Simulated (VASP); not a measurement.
CdSe: single point with PBEsol

CdSe:

```
Cd Se
1.0
     0.00000    3.07027    3.07027
     3.07027    0.00000    3.07027
     3.07027    3.07027    0.00000
Cd Se
1 1
Direct
  0.86500 0.04500 0.04500
  0.38500 0.20500 0.20500
```

This cell differs from its parent crystal: shortest bond scaled by 0.64.

```
Program             : VASP 6.6.1
Task                : single point
Functional          : PBEsol
Potentials or basis : VASP PAW PBE potentials, release 64 (Cd, Se)
Cutoff              : 500 eV
k mesh              : 7 × 7 × 7
Occupations         : fermi-dirac, width 0.03 eV
Spin                : no spin polarisation
```

```json
{"Pressure": "59.1 GPa", "Largest force": "40.695 eV/Å", "Band gap on the k mesh": "0.67 eV"}
```

Forces on the atoms (eV/Å):
```
Cd  -23.495  23.495  23.495
Se   23.495 -23.495 -23.495
```

Stress tensor (GPa, compression positive):
```
 59.05 -62.39 -62.39
-62.39  59.05  62.39
-62.39  62.39  59.05
```

Levels at points of the mesh, in eV from the valence-band top:
```
           k point  band 5  band 6  band 7  band 8  band 9  band 10  band 11  band 12  band 13  band 14
(0.00, 0.00, 0.00)   -9.15   -9.15   -0.86    0.00    0.00     0.67     5.73     5.73     7.76     8.79
```

Wall time 31 s on 1 thread of AMD EPYC 7R13 Processor (Zen 3), on a shared host, peak memory 0.17 GiB.

Caveat: the cell differs from its parent crystal (shortest bond scaled by 0.64); atoms lie so close that the PAW spheres overlap strongly, which falsifies energies and pressures; the cell stands under pressure; semilocal functionals underestimate gaps, and a narrow one can read as zero; the PAW data sets were made with another functional, which shifts forces and pressure a little.
